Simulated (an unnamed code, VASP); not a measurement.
# Two plane-wave programs on BaMg3S4

File POSCAR:

```
BaMg3S4
1.0
    5.7807774868      0.0000000000      0.0000000000
    0.0000000000      5.7807774868      0.0000000000
    0.0000000000      0.0000000000      5.7807774868
Mg S Ba
3 4 1
Direct
    0.5000000000      0.0000000000      0.0000000000
    0.0000000000      0.5000000000      0.0000000000
    0.0000000000      0.0000000000      0.5000000000
    0.0000000000      0.5000000000      0.5000000000
    0.5000000000      0.0000000000      0.5000000000
    0.5000000000      0.5000000000      0.0000000000
    0.0000000000      0.0000000000      0.0000000000
    0.5000000000      0.5000000000      0.5000000000
```

The input INCAR.step1:

```
SYSTEM = BaMg3S4
ALGO = Normal
EDIFF = 1E-4
ENCUT = 520
GGA = PE
ISMEAR = 0
LASPH = .True.
LCHARG = .False.
LREAL = .False.
LWAVE = .True.
NBANDS = 30
NELM = 60
PREC = Accurate
SIGMA = 0.01
```

INCAR.step2

```
SYSTEM = BaMg3S4
ALGO = Normal
EDIFF = 1E-7
ENCUT = 520
ISIF = 2
ISMEAR = 0
ISTART = 1
LASPH = .True.
LCHARG = .True.
LELF = .True.
LMIXTAU = .True.
LREAL = .False.
LVHAR = .True.
LWAVE = .False.
METAGGA = R2SCAN
NBANDS = 30
NELM = 60
PREC = Accurate
SIGMA = 0.01
```

KPOINTS

```
k-points
0
Gamma
  4 4 4
  0 0 0
```

Input for the unnamed code:

```yaml
crystal:
  lattice:
    - [5.7807774868, 0.0, 0.0]
    - [0.0, 5.7807774868, 0.0]
    - [0.0, 0.0, 5.7807774868]
  atoms:
    - { symbol: Mg, position: [0.5, 0.0, 0.0] }
    - { symbol: S, position: [0.0, 0.5, 0.5] }
    - { symbol: Mg, position: [0.0, 0.5, 0.0] }
    - { symbol: S, position: [0.5, 0.0, 0.5] }
    - { symbol: Mg, position: [0.0, 0.0, 0.5] }
    - { symbol: S, position: [0.5, 0.5, 0.0] }
    - { symbol: Ba, position: [0.5, 0.5, 0.5] }
    - { symbol: S, position: [0.0, 0.0, 0.0] }
kpoints:
  mp_grid: { grid: [4, 4, 4] }
hamiltonian:
  xc: r2scan
scf:
  occupations: { method: fixed }
  n_extra_bands: 6
output:
  forces: true
  stress: true
  eigenvalues: true
```

Alike in both runs: task single point; functional r2SCAN; k mesh 4 × 4 × 4; no spin polarisation.

```csv
,VASP,unnamed code
version,VASP 6.6.1,unnamed code
potentials or method,"VASP PAW PBE potentials, release 64 (Mg, S, Ba_sv)","plane waves, PAW"
plane-wave cutoff (eV),520,500
occupations,"gaussian, width 0.01 eV",fixed
valence electrons in the cell,40,64
```

```csv
,VASP,unnamed code,unnamed code less VASP
gap on the k mesh at the Fermi level (eV),1.62,1.70,+0.074
pressure (GPa),-2.8,-3.2,-0.36
```

VASP's potentials were made for PBE, not for r2SCAN. VASP's potentials hold 40 valence electrons a cell and the unnamed code's 64, so a difference there can come from the potentials and not from the codes.

Neither program's run includes spin-orbit coupling.

Run times:

- unnamed code: 5 s of wall time on 2 threads of an Intel Xeon 6975P-C (Granite Rapids), started by `dft run input.yaml --threads 2 --pin off --max-ram 3686MiB --backend cpu --events-out ev --progress --plain --runs-dir out`.

Each time is that of a single run on a host shared with other jobs, which can slow it. A run may also have computed things that aren't shown. The unnamed code was a development build.
